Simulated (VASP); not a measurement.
# Ti (Im-3m) in VASP: a series of runs, part 2 of 2

VASP 6.6.1. Earlier steps stand in the parts before.

### 3 Single point, LDA

This run uses another cell than the first one, of 13.84 Å³/atom.

INCAR

```
SYSTEM = Ti
  ALGO = Normal
  EDIFF = 1E-6
  ENCUT = 500
  GGA_COMPAT = .False.
  ISIF = 2
  ISMEAR = -1
  LASPH = .True.
  LCHARG = .False.
  LREAL = .False.
  LWAVE = .False.
  NBANDS = 12
  NELM = 120
  PREC = Accurate
  SIGMA = 0.1
```

KPOINTS

```
k-points
0
Gamma
  10 10 10
  0 0 0
```

POSCAR

```
Ti
1.0
    2.6194140516     -0.0000000145     -0.0000000251
   -0.8731380035      2.4696072563     -0.0000000251
   -0.8731380035     -1.2348035919      2.1387426423
Ti
1
Direct
    0.0000000000      0.0000000000      0.0000000000
```

Potentials or basis: VASP PAW LDA potentials, release 64 (Ti_sv).

On the command line:

```sh
cat potpaw_LDA.64/Ti_sv/POTCAR > POTCAR
mpirun -np 1 vasp_std > vasp.out
```

OUTCAR:

```text
SYSTEM = Ti
   EDIFF = 1E-6
   ENCUT = 500
   ISIF = 2
   ISMEAR = -1
   LASPH = .True.
   LREAL = .False.
   NELM = 120
   PREC = Accurate

 ion  position               nearest neighbor table
   1  0.000  0.000  0.000-

  LATTYP: Found a body centered cubic cell.
 ALAT       =     3.0246388156

  Lattice vectors:

 A1 = (   2.6194140516,  -0.0000000145,  -0.0000000251)
 A2 = (  -0.8731380035,   2.4696072563,  -0.0000000251)
 A3 = (  -0.8731380035,  -1.2348035919,   2.1387426423)

Analysis of symmetry for initial positions (statically):
=====================================================================
 Subroutine PRICEL returns:
 Original cell was already a primitive cell.

 Routine SETGRP: Setting up the symmetry group for a
 body centered cubic supercell.

 Subroutine GETGRP returns: Found 48 space group operations
 (whereof 48 operations were pure point group operations)
 out of a pool of 48 trial point group operations.

The static configuration has the point symmetry O_h .

Analysis of symmetry for dynamics (positions and initial velocities):
=====================================================================
 Subroutine PRICEL returns:
 Original cell was already a primitive cell.

 Routine SETGRP: Setting up the symmetry group for a
 body centered cubic supercell.

 Subroutine GETGRP returns: Found 48 space group operations
 (whereof 48 operations were pure point group operations)
 out of a pool of 48 trial point group operations.

The dynamic configuration has the point symmetry O_h .

 Subroutine INISYM returns: Found 48 space group operations
 (whereof 48 operations are pure point group operations),
 and found     1 'primitive' translations

----------------------------------------------------------------------------------------

                                     Primitive cell

  volume of cell :      13.8354

[... 106 lines left out ...]
     AMIX_MAG =   1.60;   BMIX_MAG =  1.00
  volume/ion in A,a.u.               =      13.84        93.37
  Fermi-wavevector in a.u.,A,eV,Ry     =   1.561247  2.950330 33.164111  2.437493
  Thomas-Fermi vector in A             =   2.664341
   LORBIT       =      0    0 simple, 1 ext, 2 COOP (PROOUT), +10 PAW based schemes
   GGA     = CA    functional components
   LHFCALC =     F    Hartree Fock is set to
   AEXX    =    0.0000 exact exchange contribution
   IVDW    =     0    specifies the selected vdW correction
   LEPSILON=     F    determine dielectric tensor
   LRPA    =     F    only Hartree local field effects (RPA)
 non-spin polarized calculation
  energy-cutoff  :      500.00
  volume of cell :       13.84
 maximum number of plane-waves:       370
   NGX =  9   NGY =  9   NGZ =  9

 number of electron      12.0000002 magnetization

 Free energy of the ion-electron system (eV)
  ---------------------------------------------------
  ext. energy  EPLUGINS =         0.00000000
  ---------------------------------------------------
  free energy    TOTEN  =        -8.37958279 eV

  energy without entropy =       -8.32813769  energy(sigma->0) =       -8.35386024

 E-fermi :  10.4515     XC(G=0): -12.9077

 val. band max:       10.2814358492   @ k =   0.3000   0.3000   0.0000
 cond. band min:      10.4570008312   @ k =   0.2000   0.2000   0.0000
 fundamental gap:      0.1755649820
 Fermi energy:        10.4515100579

 k-point     1 :       0.0000    0.0000    0.0000
  band No.  band energies     occupation
      1     -45.0400      2.00000
      2     -20.8575      2.00000
      3     -20.8575      2.00000
      4     -20.8575      2.00000
      5       4.1975      2.00000
      6      11.5592      0.00003
      7      11.5592      0.00003
      8      11.5592      0.00003
      9      13.8927      0.00000
     10      13.8927      0.00000
     11      29.5712      0.00000
     12      29.5712      0.00000
[... 331 lines left out ...]
 k-point    24 :      -0.3000    0.3000    0.1000
  band No.  band energies     occupation
      1     -44.7970      2.00000
      2     -21.7770      2.00000
      3     -21.1840      2.00000
      4     -20.9685      2.00000
      5       7.2694      2.00000
      6      10.6089      0.34339
      7      10.6858      0.17528
      8      12.9872      0.00000
      9      14.0868      0.00000
     10      14.6380      0.00000
     11      25.9814      0.00000
     12      27.7091      0.00000

 [... further k-points ...]
[... 5 lines left out ...]
  --------------------------------------------------------------------------------------
  -------------------------------------------------------------------------------------
  Total        1.6944484      1.6944484      1.6944484      0.0000000      0.0000000      0.0000000
  in kB      196.2223052    196.2223052    196.2223052      0.0000000      0.0000000      0.0000000
  external PRESSURE =     196.2223052 kB  Pullay stress =       0.0000000 kB

 VOLUME and BASIS-vectors are now :
 -----------------------------------------------------------------------------
  energy-cutoff  :      500.00
  volume of cell :       13.84
      direct lattice vectors                 reciprocal lattice vectors
     2.619414052 -0.000000015 -0.000000025     0.381764772  0.134974229  0.233782216
    -0.873138004  2.469607256 -0.000000025     0.000000004  0.404922689  0.233782216
    -0.873138004 -1.234803592  2.138742642     0.000000004  0.000000006  0.467564443

 POSITION                                       TOTAL-FORCE (eV/Angst)
 -----------------------------------------------------------------------------------
      0.00000      0.00000      0.00000        -0.000000      0.000000     -0.000000
 -----------------------------------------------------------------------------------
    total drift:                               -0.000000      0.000000     -0.000000

  FREE ENERGIE OF THE ION-ELECTRON SYSTEM (eV)
  ---------------------------------------------------
  free  energy   TOTEN  =        -8.3795827932 eV

  energy  without entropy=       -8.3281376942  energy(sigma->0) =       -8.35386024
```

OSZICAR:

```text
N       E                     dE             d eps       ncg     rms          rms(c)
DAV:   1     0.823870799795E+02    0.82387E+02   -0.64424E+03  1136   0.122E+03
DAV:   2    -0.504908400694E+01   -0.87436E+02   -0.84538E+02  1156   0.298E+02
DAV:   3    -0.891292553984E+01   -0.38638E+01   -0.38279E+01  1472   0.629E+01
DAV:   4    -0.900798691635E+01   -0.95061E-01   -0.95014E-01  1264   0.857E+00
DAV:   5    -0.901044640719E+01   -0.24595E-02   -0.24594E-02  1272   0.122E+00    0.105E+01
DAV:   6    -0.835885904061E+01    0.65159E+00   -0.14025E+00  1220   0.177E+01    0.338E+00
DAV:   7    -0.836117465478E+01   -0.23156E-02   -0.93760E-02  1372   0.358E+00    0.160E+00
DAV:   8    -0.837924606309E+01   -0.18071E-01   -0.52536E-02  1216   0.259E+00    0.108E-01
DAV:   9    -0.837952013579E+01   -0.27407E-03   -0.41530E-03  1364   0.623E-01    0.107E-01
DAV:  10    -0.837961141902E+01   -0.91283E-04   -0.37992E-04  1236   0.219E-01    0.268E-02
DAV:  11    -0.837958331110E+01    0.28108E-04   -0.26635E-05  1300   0.730E-02    0.592E-03
DAV:  12    -0.837958279317E+01    0.51793E-06   -0.73063E-07   936   0.909E-03
   1 F= -.83795828E+01 E0= -.83538602E+01  d E =-.514451E-01
```

Wall time 7.4 s (1 thread of AMD EPYC 7R43 (Zen 3), shared host); peak memory 0.08 GiB.

Results:

```yaml
Free_energy: -8.3796 eV
Pressure: 19.6 GPa
Band_gap_on_the_k_mesh: zero (bands 6 and 7 overlap by 1.76 eV)
```

Levels at points of the mesh, in eV from the Fermi level:
| k point | band 4 | band 5 | band 6 | band 7 | band 8 | band 9 |
| --- | --- | --- | --- | --- | --- | --- |
| (0.00, 0.00, 0.00) | -31.31 | -6.25 | 1.11 | 1.11 | 1.11 | 3.44 |
| (0.50, 0.00, 0.00) | -31.33 | -3.09 | -0.76 | 2.17 | 3.49 | 3.95 |
| (0.50, 0.50, 0.50) | -32.24 | -3.03 | -3.03 | 5.12 | 5.12 | 5.12 |

Caveat: the cell stands under pressure.

### 4 Single point, LDA

This run uses another cell than the first one, of 14.73 Å³/atom.

INCAR

```
PREC = Accurate ; ENCUT = 500
EDIFF = 1E-6 ; ISMEAR = -1
SIGMA = 0.1 ; LREAL = F
LASPH = T ; NELM = 120
ALGO = Normal ; ISIF = 2
LWAVE = F ; LCHARG = T
GGA = CA ; LELF = T
LVHAR = T ; NBANDS = 12
GGA_COMPAT = F
```

KPOINTS

```
Automatic mesh
0
Gamma
  10 10 10
```

POSCAR

```
Ti
1.0
    2.6747804574     -0.0000000148     -0.0000000257
   -0.8915934718      2.5218072044     -0.0000000257
   -0.8915934718     -1.2609035652      2.1839491238
Ti
1
Direct
    0.0000000000      0.0000000000      0.0000000000
```

Potentials or basis: VASP PAW LDA potentials, release 64 (Ti_sv).

On the command line:

```sh
cat potpaw_LDA.64/Ti_sv/POTCAR > POTCAR
mpirun -np 1 vasp_std > vasp.out
```

OUTCAR:

```text
PREC = Accurate
   ENCUT = 500
   EDIFF = 1E-6
   ISMEAR = -1
   LREAL = F
   LASPH = T
   NELM = 120
   ISIF = 2
   GGA = CA

 ion  position               nearest neighbor table
   1  0.000  0.000  0.000-

  LATTYP: Found a body centered cubic cell.
 ALAT       =     3.0885704342

  Lattice vectors:

 A1 = (   2.6747804574,  -0.0000000148,  -0.0000000257)
 A2 = (  -0.8915934718,   2.5218072044,  -0.0000000257)
 A3 = (  -0.8915934718,  -1.2609035652,   2.1839491238)

Analysis of symmetry for initial positions (statically):
[... 528 lines left out ...]
      5       6.4996      2.00000
      6       9.8809      0.24021
      7       9.9126      0.18086
      8      12.0804      0.00000
      9      13.0847      0.00000
     10      13.5828      0.00000
     11      24.3672      0.00000
     12      26.3366      0.00000

 [... further k-points ...]
[... 5 lines left out ...]
  --------------------------------------------------------------------------------------
  -------------------------------------------------------------------------------------
  Total        0.8918580      0.8918580      0.8918580      0.0000000     -0.0000000      0.0000000
  in kB       96.9982145     96.9982145     96.9982145      0.0000000     -0.0000000      0.0000000
  external PRESSURE =      96.9982145 kB  Pullay stress =       0.0000000 kB

 VOLUME and BASIS-vectors are now :
 -----------------------------------------------------------------------------
  energy-cutoff  :      500.00
  volume of cell :       14.73
      direct lattice vectors                 reciprocal lattice vectors
     2.674780457 -0.000000015 -0.000000026     0.373862462  0.132180341  0.228943059
    -0.891593472  2.521807204 -0.000000026     0.000000004  0.396541023  0.228943059
    -0.891593472 -1.260903565  2.183949124     0.000000004  0.000000006  0.457886130

 POSITION                                       TOTAL-FORCE (eV/Angst)
 -----------------------------------------------------------------------------------
      0.00000      0.00000      0.00000        -0.000000      0.000000      0.000000
 -----------------------------------------------------------------------------------
    total drift:                               -0.000000      0.000000     -0.000000

  FREE ENERGIE OF THE ION-ELECTRON SYSTEM (eV)
  ---------------------------------------------------
  free  energy   TOTEN  =        -8.4610740809 eV

  energy  without entropy=       -8.4026366139  energy(sigma->0) =       -8.43185535
```

stdout:

```text
POSCAR found type information on POSCAR Ti
 POSCAR found :  1 types and       1 ions
 scaLAPACK will be used
 LDA part: xc-table for (Slater(with rela. corr.)+CA(PZ))
 , standard interpolation
 POSCAR, INCAR and KPOINTS ok, starting setup
 FFT: planning ... GRIDC
 FFT: planning ... GRID_SOFT
 FFT: planning ... GRID
 WAVECAR not read
 entering main loop
```

Run time: 7.5 s. Hardware: 1 thread of AMD EPYC 7R43 (Zen 3), shared host; peak memory 0.08 GiB.

What came out:

* Free energy: -8.4611 eV
* Pressure: 9.7 GPa
* Band gap on the k mesh: zero (bands 6 and 7 overlap by 1.80 eV)

Levels at points of the mesh, in eV from the Fermi level:
| k point | band 3 | band 4 | band 5 | band 6 | band 7 | band 8 | band 9 | band 10 |
| --- | --- | --- | --- | --- | --- | --- | --- | --- |
| (0.00, 0.00, 0.00) | -31.52 | -31.52 | -6.17 | 1.07 | 1.07 | 1.07 | 3.24 | 3.24 |
| (0.50, 0.00, 0.00) | -31.88 | -31.54 | -2.89 | -0.64 | 1.86 | 3.27 | 3.70 | 5.22 |
| (0.50, 0.50, 0.50) | -32.30 | -32.30 | -2.74 | -2.74 | 4.77 | 4.77 | 4.77 | 9.86 |

Caveat: the cell stands under pressure.

### 5 The runs side by side

```csv
cell,gap on the mesh (eV),pressure (GPa)
"a = 2.573 Å, angles 109.5°, 1 atom",none,29.5
"a = 2.619 Å, angles 109.5°, 1 atom",none,19.6
"a = 2.675 Å, angles 109.5°, 1 atom",none,9.7
```

Alike in all rows: task single point; level LDA; potentials or basis VASP PAW LDA potentials, release 64 (Ti_sv); no spin polarisation; k mesh 10 × 10 × 10; cutoff (eV) 500; smearing fermi-dirac 0.1 eV.

Caveats: the cell stands under pressure.

Absolute energies hang on the potentials; compare differences alone.

The gap in the log of VASP goes by the Fermi energy; the results here count the filled bands.